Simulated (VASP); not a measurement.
# Si8HC8 (a cell with a defect) in VASP: notebook

Si8HC8 (a cell with a defect) is run at these levels: r2SCAN+D3(BJ); tasks: single point.

All numbers are computed with VASP 6.6.1; they aren't measurements. Logs are shortened: lines on timing, memory, paths and dates and some standing lists are left out, and cuts for length are marked.

### 1 The cell of the first run

The cell holds a defect, 17 atoms: a = 6.152 Å, b = 5.328 Å, c = 5.048 Å, α = 90.00°, β = 90.00°, γ = 90.00°.

### 2 Single point, r2SCAN+D3(BJ), collinear spin

POSCAR reads:

```
Si8HC8
1.0
   -3.0760000000     -5.3277880000      0.0000000000
    4.6140000000     -2.6638940000      0.0000000000
    0.0000000000      0.0000000000      5.0480000000
Si C H
8 8 1
Direct
    0.5024768729      0.3422331881      0.0076100099
    0.4979169781      0.6728435760      0.5091487623
    0.2504915856      0.8406145031      0.0085761552
    0.2504979102      0.1838247920      0.5072786118
   -0.0014931135      0.3422218603      0.0076036406
    0.0030580810      0.6728348896      0.5091308443
    0.7504899283      0.8438133834      0.0108280216
    0.7504868088      0.1716858375      0.5077519083
    0.5051728160      0.3393247876      0.3797394740
    0.5020400463      0.6760976432      0.8856080934
    0.2504920959      0.8463331380      0.3814998150
    0.2504964146      0.1774132317      0.8856451408
   -0.0041872774      0.3393047022      0.3797268544
   -0.0010599926      0.6760893957      0.8855908404
    0.7504858754      0.8409209238      0.3846547760
    0.7504883641      0.1743874818      0.8810561607
    0.2505090062      0.5051931658      0.6385645913
```

INCAR.step1 reads:

```
SYSTEM = Si8HC8
PREC     = Accurate       ! precision mode
ENCUT    = 520            ! plane-wave cutoff, eV
ISMEAR   = 0              ! smearing method
SIGMA    = 0.05           ! smearing width, eV
LREAL    = Auto         
LASPH    = .True.         ! aspherical terms in the spheres
NELM     = 150            ! most SCF steps
ISPIN    = 2              ! spin polarisation
MAGMOM   = 0 0 0 0 0 0 0 0 0 0 0 0 0 0 0 0 1 ! initial moments
NBANDS   = 50             ! bands
GGA      = PE             ! functional
ALGO     = Normal         ! electronic algorithm
EDIFF    = 1E-4           ! SCF threshold, eV
LWAVE    = .True.         ! write WAVECAR
LCHARG   = .False.        ! write CHGCAR
```

INCAR.step2 reads:

```
SYSTEM = Si8HC8
PREC     = Accurate       ! precision mode
ENCUT    = 520            ! plane-wave cutoff, eV
EDIFF    = 1E-6           ! SCF threshold, eV
ISMEAR   = 0              ! smearing method
SIGMA    = 0.05           ! smearing width, eV
LREAL    = Auto         
LASPH    = .True.         ! aspherical terms in the spheres
NELM     = 150            ! most SCF steps
ALGO     = Normal         ! electronic algorithm
ISIF     = 2              ! what is computed and relaxed
LWAVE    = .False.        ! write WAVECAR
LCHARG   = .True.         ! write CHGCAR
ISPIN    = 2              ! spin polarisation
MAGMOM   = 0 0 0 0 0 0 0 0 0 0 0 0 0 0 0 0 1 ! initial moments
LORBIT   = 11             ! projections on sites
METAGGA  = R2SCAN         ! meta-GGA
LMIXTAU  = .True.       
IVDW     = 12             ! dispersion correction
VDW_S6   = 1.0          
VDW_S8   = 0.78981345   
VDW_A1   = 0.49484001   
VDW_A2   = 5.73083694   
LELF     = .True.         ! ELF
LVHAR    = .True.       
NBANDS   = 50             ! bands
ISTART   = 1
```

KPOINTS reads:

```
Automatic mesh
0
Gamma
  2 2 2
  0 0 0
```

Potentials or basis: VASP PAW PBE potentials, release 64 (Si, C, H).

Launch:

```
> cat potpaw_PBE.64/Si/POTCAR potpaw_PBE.64/C/POTCAR potpaw_PBE.64/H/POTCAR > POTCAR
> cp INCAR.step1 INCAR
> mpirun -np 1 vasp_std > vasp.out
> cp INCAR.step2 INCAR
> mpirun -np 1 vasp_std > vasp.out
```

OUTCAR:

```text
SYSTEM = Si8HC8
   PREC = Accurate
   ENCUT = 520
   EDIFF = 1E-6
   ISMEAR = 0
   LREAL = Auto
   LASPH = .True.
   NELM = 150
   ISIF = 2
   ISPIN = 2
   LORBIT = 11
   METAGGA = R2SCAN
   IVDW = 12
   ISTART = 1
 IVDW          = 12

 ion  position               nearest neighbor table
   1  0.502  0.342  0.008-   9 1.88  16 1.88  10 1.88  12 1.89   5 3.05   7 3.06   2 3.07   3 3.07
                             7 3.08   4 3.08   4 3.08   2 3.08   8 3.09   8 3.09   3 3.09   5 3.10
   2  0.498  0.673  0.509-  17 1.88   9 1.89  11 1.89  15 1.90  10 1.90   4 3.02   6 3.04   1 3.07
                             3 3.08   8 3.08   3 3.08   1 3.08   8 3.09   7 3.09   6 3.11   7 3.11
   3  0.250  0.841  0.009-  11 1.88  10 1.88  14 1.88  12 1.90   1 3.07   5 3.07   7 3.08   7 3.08
                             2 3.08   6 3.08   6 3.08   2 3.08   5 3.09   1 3.09   4 3.11   4 3.12
   4  0.250  0.184  0.507-  17 1.84   9 1.89  13 1.89  11 1.91  12 1.91   2 3.02   6 3.02   8 3.08
                             8 3.08   1 3.08   5 3.08   5 3.08   1 3.08   3 3.11   2 3.12   6 3.12
   5  0.999  0.342  0.008-  13 1.88  16 1.88  14 1.88  12 1.89   1 3.05   7 3.06   6 3.07   3 3.07
                             7 3.08   4 3.08   4 3.08   6 3.08   8 3.09   8 3.09   3 3.09   1 3.10
   6  0.003  0.673  0.509-  17 1.88  13 1.89  11 1.89  15 1.90  14 1.90   4 3.02   2 3.04   5 3.07
                             3 3.08   8 3.08   3 3.08   5 3.08   8 3.09   7 3.09   2 3.11   7 3.11
   7  0.750  0.844  0.011-  16 1.88  10 1.88  14 1.88  15 1.89   8 3.06   5 3.06   1 3.06   3 3.08
                             3 3.08   1 3.08   5 3.08   8 3.08   6 3.09   2 3.09   2 3.11   6 3.11
   8  0.750  0.172  0.508-  15 1.87   9 1.87  13 1.87  16 1.88   7 3.06   4 3.08   4 3.08   2 3.08
                             6 3.08   7 3.08   5 3.09   1 3.09   1 3.09   5 3.09   6 3.09   2 3.09
   9  0.505  0.339  0.380-   8 1.87   1 1.88   4 1.89   2 1.89
  10  0.502  0.676  0.886-   7 1.88   1 1.88   3 1.88   2 1.90
  11  0.250  0.846  0.381-   3 1.88   2 1.89   6 1.89   4 1.91
  12  0.250  0.177  0.886-   1 1.89   5 1.89   3 1.90   4 1.91
  13  0.996  0.339  0.380-   8 1.87   5 1.88   4 1.89   6 1.89
  14  0.999  0.676  0.886-   7 1.88   5 1.88   3 1.88   6 1.90
  15  0.750  0.841  0.385-   8 1.87   7 1.89   2 1.90   6 1.90
  16  0.750  0.174  0.881-   7 1.88   5 1.88   1 1.88   8 1.88
  17  0.251  0.505  0.639-   4 1.84   2 1.88   6 1.88

  LATTYP: Found a simple orthorhombic cell.
 ALAT       =     5.0480000000
 B/A-ratio  =     1.0554255573
 C/A-ratio  =     1.2187004267

  Lattice vectors:

 A1 = (   0.0000000000,   0.0000000000,  -5.0480000000)
 A2 = (   4.6140000000,  -2.6638940000,   0.0000000000)
 A3 = (  -3.0760000000,  -5.3277880000,   0.0000000000)

Analysis of symmetry for initial positions (statically):
=====================================================================
 Subroutine PRICEL returns:
 Original cell was already a primitive cell.

 Routine SETGRP: Setting up the symmetry group for a
 simple orthorhombic supercell.

 Subroutine GETGRP returns: Found  1 space group operations
 (whereof  1 operations were pure point group operations)
[... 199 lines left out ...]
 Fermi energy:         8.4586506472

 spin component 1

 k-point     1 :       0.0000    0.0000    0.0000
  band No.  band energies     occupation
      1      -8.2916      1.00000
      2      -5.1810      1.00000
      3      -5.1250      1.00000
      4      -4.7935      1.00000
      5      -4.5367      1.00000
      6      -3.3650      1.00000
[... 365 lines left out ...]
     43      15.6361      0.00000
     44      15.7889      0.00000
 Fermi energy:         8.4586506472

 spin component 2

 k-point     1 :       0.0000    0.0000    0.0000
  band No.  band energies     occupation
      1      -8.2916      1.00000
      2      -5.1810      1.00000
      3      -5.1250      1.00000
      4      -4.7935      1.00000
      5      -4.5367      1.00000
      6      -3.3650      1.00000
[... 365 lines left out ...]
     43      15.6361      0.00000
     44      15.7889      0.00000
 [bands above 44 left out]

------------------------ aborting loop because EDIFF is reached ----------------------------------------

 Edisp (eV)   -2.33831

 E8    (eV) :    -0.6580

  FORCE on cell =-STRESS in cart. coord.  units (eV):
  Direction    XX          YY          ZZ          XY          YZ          ZX
  --------------------------------------------------------------------------------------
  -------------------------------------------------------------------------------------
  Total      -1.54355    -0.02284     1.19000     1.31468    -0.21852     0.38872
  in kB     -14.94684    -0.22113    11.52325    12.73060    -2.11599     3.76416
  external pressure =       -1.21 kB  Pullay stress =        0.00 kB

 VOLUME and BASIS-vectors are now :
 -----------------------------------------------------------------------------
  energy-cutoff  :      520.00
  volume of cell :      165.46
      direct lattice vectors                 reciprocal lattice vectors
    -3.076000000 -5.327788000  0.000000000    -0.081274382 -0.140771367  0.000000000
     4.614000000 -2.663894000  0.000000000     0.162548765 -0.093847578  0.000000000
     0.000000000  0.000000000  5.048000000     0.000000000  0.000000000  0.198098257

 POSITION                                       TOTAL-FORCE (eV/Angst)
 -----------------------------------------------------------------------------------
      0.03345     -3.58876      0.03842        -0.001464     -0.004150      0.003127
      1.57291     -4.44518      2.57018        -0.001964     -0.005169     -0.008754
      3.10808     -3.57387      0.04329         0.000597      0.000658     -0.000752
      0.07764     -1.82429      2.56074        -0.006772      0.005285     -0.007050
     -1.49240     -6.23148      0.03838         0.003992      0.003091      0.002636
      3.09505     -1.80865      2.57009         0.004684      0.004306     -0.007389
[... 9 lines left out ...]
     -1.50388     -4.46299      4.44757         0.001378     -0.003509      0.003695
      1.56040     -2.68044      3.22347         0.001019      0.000389     -0.002417
 -----------------------------------------------------------------------------------
    total drift:                                0.001852     -0.008363     -0.004047

  FREE ENERGIE OF THE ION-ELECTRON SYSTEM (eV)
  ---------------------------------------------------
  free  energy   TOTEN  =      -157.2720314430 eV

  energy  without entropy=     -157.2720313850  energy(sigma->0) =     -157.27203141

 total charge

# of ion       s       p       d       tot
------------------------------------------
    1        0.703   0.982   0.000   1.685
    2        0.697   0.963   0.000   1.660
    3        0.706   0.975   0.000   1.681
    4        0.696   0.965   0.000   1.661
    5        0.703   0.982   0.000   1.685
    6        0.697   0.963   0.000   1.660
[... 9 lines left out ...]
   16        0.853   1.724   0.000   2.576
   17        0.508   0.022   0.000   0.530
--------------------------------------------------
tot         12.958  21.499   0.000  34.457

 magnetization (x)

# of ion       s       p       d       tot
------------------------------------------
    1       -0.000  -0.000   0.000  -0.000
    2       -0.000  -0.000   0.000  -0.000
    3        0.000   0.000   0.000   0.000
    4        0.000   0.000   0.000   0.000
    5        0.000  -0.000   0.000  -0.000
    6        0.000   0.000   0.000   0.000
[... 9 lines left out ...]
   16       -0.000  -0.000   0.000  -0.000
   17       -0.000  -0.000   0.000  -0.000
--------------------------------------------------
tot         -0.000   0.000   0.000  -0.000
```

OSZICAR.step1:

```text
N       E                     dE             d eps       ncg     rms          rms(c)
DAV:   1     0.170843305462E+03    0.17084E+03   -0.29563E+04  1600   0.118E+03
DAV:   2    -0.118374060244E+03   -0.28922E+03   -0.27301E+03  2024   0.211E+02
DAV:   3    -0.134681783554E+03   -0.16308E+02   -0.16182E+02  2112   0.469E+01
DAV:   4    -0.134916933115E+03   -0.23515E+00   -0.23467E+00  2040   0.649E+00
DAV:   5    -0.134921810540E+03   -0.48774E-02   -0.48740E-02  2008   0.889E-01    0.250E+01
DAV:   6    -0.121020910637E+03    0.13901E+02   -0.40850E+01  1852   0.204E+01    0.112E+01
DAV:   7    -0.120964380831E+03    0.56530E-01   -0.42620E+00  1976   0.696E+00    0.512E+00
DAV:   8    -0.120973674800E+03   -0.92940E-02   -0.54117E-01  1932   0.271E+00    0.177E+00
DAV:   9    -0.120972978888E+03    0.69591E-03   -0.14051E-01  1904   0.142E+00    0.608E-01
DAV:  10    -0.120972576392E+03    0.40250E-03   -0.24085E-02  1958   0.581E-01    0.312E-01
DAV:  11    -0.120973065731E+03   -0.48934E-03   -0.27483E-03  1952   0.206E-01    0.152E-01
DAV:  12    -0.120973324732E+03   -0.25900E-03   -0.51004E-04  1894   0.932E-02    0.698E-02
DAV:  13    -0.120973374524E+03   -0.49792E-04   -0.73614E-05  1082   0.375E-02
   1 F= -.12097337E+03 E0= -.12097337E+03  d E =-.306485E-07  mag=    -0.0009
```

Run time: 5.4 min. Hardware: 1 thread of AMD EPYC 9R45 (Zen 5), shared host; peak memory 0.36 GiB.

Results:

- Free energy: -157.2720 eV
- Pressure: -0.1 GPa
- Largest force: 0.011 eV/Å
- Net moment: 0.00 μB per cell
- Valence electrons inside the program's atomic spheres: Si 1.69, 1.66, 1.68 (each value once); C 2.57, 2.56, 2.55, 2.58 (each value once); H 0.53
- Dispersion energy per atom: -0.138 eV

Forces in eV/Å, atoms in the order of the input:
```
Si  -0.001 -0.004  0.003
Si  -0.002 -0.005 -0.009
Si   0.001  0.001 -0.001
Si  -0.007  0.005 -0.007
Si   0.004  0.003  0.003
Si   0.005  0.004 -0.007
Si  -0.001  0.001 -0.001
Si   0.002 -0.003 -0.006
C   -0.001  0.001  0.004
C    0.003  0.008  0.004
C   -0.004  0.004 -0.006
C    0.001  0.003  0.005
C   -0.004 -0.004  0.003
C   -0.003 -0.005  0.008
C    0.005 -0.006  0.006
C    0.001 -0.004  0.004
H    0.001  0.000 -0.002
```

Caveat: the k points lie up to 0.62 Å⁻¹ apart; the PAW data sets were made with another functional, which shifts forces and pressure a little.

### 3 Single point, r2SCAN+D3(BJ), collinear spin

POSCAR reads:

```
Si8HC8
1.0
   -3.0760000000     -5.3277880000      0.0000000000
    4.6140000000     -2.6638940000      0.0000000000
    0.0000000000      0.0000000000      5.0480000000
Si C H
8 8 1
Direct
    0.4963646162      0.3285603654      0.0078601898
    0.4917909609      0.6591828468      0.5092640236
    0.2443330785      0.8269312929      0.0087536863
    0.2443428582      0.1701710704      0.5075091922
   -0.0076576043      0.3285741203      0.0078563787
   -0.0030829676      0.6591777388      0.5092756337
    0.7443404615      0.8301362853      0.0110446129
    0.7443478080      0.1580277866      0.5079671051
    0.4990092014      0.3256437531      0.3799854261
    0.4958962924      0.6623946447      0.8858294176
    0.2443486999      0.8326543755      0.3816389937
    0.2443505666      0.1637382746      0.8859223816
   -0.0103221170      0.3256543216      0.3799856048
   -0.0072292199      0.6623963213      0.8858289720
    0.7443515839      0.8272998751      0.3848890536
    0.7443489397      0.1607371421      0.8813548715
    0.2443485016      0.4916431055      0.6383435568
```

INCAR.step1 reads:

```
PREC = Accurate
ENCUT = 520
ISMEAR = 0
SIGMA = 0.05
LREAL = Auto
LASPH = True
NELM = 150
ISPIN = 2
MAGMOM = 0 0 0 0 0 0 0 0 0 0 0 0 0 0 0 0 1
NBANDS = 50
GGA = PE
ALGO = Normal
EDIFF = 1E-4
LWAVE = True
LCHARG = False
```

INCAR.step2 reads:

```
PREC = Accurate
ENCUT = 520
EDIFF = 1E-6
ISMEAR = 0
SIGMA = 0.05
LREAL = Auto
LASPH = True
NELM = 150
ALGO = Normal
ISIF = 2
LWAVE = False
LCHARG = False
ISPIN = 2
MAGMOM = 0 0 0 0 0 0 0 0 0 0 0 0 0 0 0 0 1
LORBIT = 11
METAGGA = R2SCAN
LMIXTAU = True
IVDW = 12
VDW_S6 = 1.0
VDW_S8 = 0.78981345
VDW_A1 = 0.49484001
VDW_A2 = 5.73083694
NBANDS = 50
ISTART = 1
```

KPOINTS reads:

```
regular mesh
0
Gamma
  2 2 2
```

Potentials or basis: VASP PAW PBE potentials, release 64 (Si, C, H).

Launch:

```
> cat potpaw_PBE.64/Si/POTCAR potpaw_PBE.64/C/POTCAR potpaw_PBE.64/H/POTCAR > POTCAR
> cp INCAR.step1 INCAR
> mpirun -np 1 vasp_std > vasp.out
> cp INCAR.step2 INCAR
> mpirun -np 1 vasp_std > vasp.out
```

Wall time 5.4 min (1 thread of AMD EPYC 9R45 (Zen 5), shared host); peak memory 0.36 GiB.

Results (log left out):

| Quantity | Value |
| --- | --- |
| Free energy | -157.2722 eV |
| Pressure | -0.1 GPa |
| Largest force | 0.010 eV/Å |
| Net moment | 0.00 μB per cell |
| Valence electrons inside the program's atomic spheres | Si 1.69, 1.66, 1.68 (each value once); C 2.57, 2.56, 2.55, 2.58 (each value once); H 0.53 |
| Dispersion energy per atom | -0.138 eV |

Forces in eV/Å, atoms in the order of the input:
```
Si  -0.001  0.002  0.000
Si   0.000 -0.006  0.004
Si  -0.002 -0.002 -0.002
Si  -0.009  0.003 -0.001
Si  -0.004  0.000  0.000
Si   0.004  0.003  0.002
Si   0.000  0.000 -0.002
Si   0.004 -0.003 -0.001
C   -0.005  0.001 -0.006
C    0.003  0.001  0.005
C    0.001  0.001  0.002
C    0.003 -0.001  0.004
C   -0.002  0.001 -0.007
C    0.004  0.001  0.001
C    0.004 -0.005 -0.003
C    0.002  0.002  0.000
H   -0.001 -0.001  0.003
```

Stress tensor (GPa, compression positive):
```
-1.49  1.29  0.37
 1.29  0.01 -0.22
 0.37 -0.22  1.14
```

Levels at points of the mesh, in eV from the Fermi level:
Spin up:
| k point | band 30 | band 31 | band 32 | band 33 | band 34 | band 35 |
| --- | --- | --- | --- | --- | --- | --- |
| (0.00, 0.00, 0.00) | -0.49 | -0.38 | -0.26 | -0.25 | 3.08 | 3.30 |
| (0.50, 0.00, 0.00) | -1.08 | -1.06 | -1.03 | -0.52 | 2.69 | 4.49 |
| (0.00, 0.50, 0.00) | -1.36 | -0.94 | -0.84 | -0.17 | 2.99 | 3.40 |
| (0.50, 0.50, 0.00) | -1.88 | -1.87 | -1.82 | 0.17 | 4.65 | 4.66 |
| (0.00, 0.00, 0.50) | -1.04 | -0.96 | -0.95 | 0.24 | 3.44 | 4.27 |
| (0.50, 0.00, 0.50) | -2.15 | -2.12 | -2.10 | 0.89 | 4.91 | 4.96 |
| (0.00, 0.50, 0.50) | -2.12 | -2.08 | -1.92 | -0.82 | 3.39 | 3.47 |
| (0.50, 0.50, 0.50) | -2.77 | -2.71 | -2.65 | 0.54 | 4.81 | 4.87 |
Spin down:
```
           k point  band 28  band 29  band 30  band 31  band 32  band 33  band 34  band 35  band 36  band 37
(0.00, 0.00, 0.00)    -1.63    -1.49    -0.49    -0.38    -0.26    -0.25     3.08     3.30     4.11     5.08
(0.50, 0.00, 0.00)    -2.20    -1.13    -1.08    -1.06    -1.03    -0.52     2.69     4.49     5.88     5.89
(0.00, 0.50, 0.00)    -1.49    -1.42    -1.36    -0.94    -0.84    -0.17     2.99     3.40     4.25     4.39
(0.50, 0.50, 0.00)    -2.01    -1.95    -1.88    -1.87    -1.82     0.17     4.65     4.66     4.74     4.91
(0.00, 0.00, 0.50)    -2.37    -1.06    -1.04    -0.96    -0.95     0.24     3.44     4.27     4.97     5.05
(0.50, 0.00, 0.50)    -2.21    -2.17    -2.15    -2.12    -2.10     0.89     4.91     4.96     5.04     5.27
(0.00, 0.50, 0.50)    -2.69    -2.13    -2.12    -2.08    -1.92    -0.82     3.39     3.47     3.58     4.33
(0.50, 0.50, 0.50)    -2.82    -2.82    -2.77    -2.71    -2.65     0.54     4.81     4.87     4.92     4.96
```

Caveat: the k points lie up to 0.62 Å⁻¹ apart; the PAW data sets were made with another functional, which shifts forces and pressure a little.
